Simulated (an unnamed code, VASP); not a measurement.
## NbTe in VASP and in the unnamed code

```
CELL_PARAMETERS angstrom
-0.03185 3.18466 3.18466
3.15282 0.00000 3.15282
3.18466 3.18466 -0.03185
ATOMIC_POSITIONS crystal
Nb 0.00000 0.00000 0.00000
Te 0.25000 0.25000 0.25000
```

Change from the starting cell: strain e5 = -0.02, atoms carried along.

Alike in both runs: task single point; functional PBE; k mesh 10 × 10 × 10; occupations gaussian, width 0.05 eV; collinear spin.

|  | VASP | unnamed code |
| --- | --- | --- |
| version | VASP 6.6.1 | unnamed code |
| potentials or method | VASP PAW PBE potentials, release 64 (Nb_sv, Te), cutoff 520 eV | scalar-relativistic, plane waves, PAW |
| valence electrons in the cell | 19 | 29 |

```tsv
	VASP	unnamed code	unnamed code less VASP
pressure (GPa)	-0.1	0.0	+0.11
traceless stress, the component that is largest in VASP (GPa)	0.98	0.98	+0.006
rms of the force components (eV/Å)	0.132	0.134	+0.0012
net moment per atom (μB)	1.11	1.11	0.000
size of the moment on the site where the two differ most (μB)	1.59	1.50	-0.099
```

Site moments also hang on the region over which each program counts them. Atom by atom the forces differ by 0.001 eV/Å (rms over components). With one functional, cell and mesh, what is left measures potentials, basis and numerics. VASP's potentials hold 19 valence electrons a cell and the unnamed code's 29, so a difference there can come from the potentials and not from the codes.

Spin-orbit coupling is off throughout.
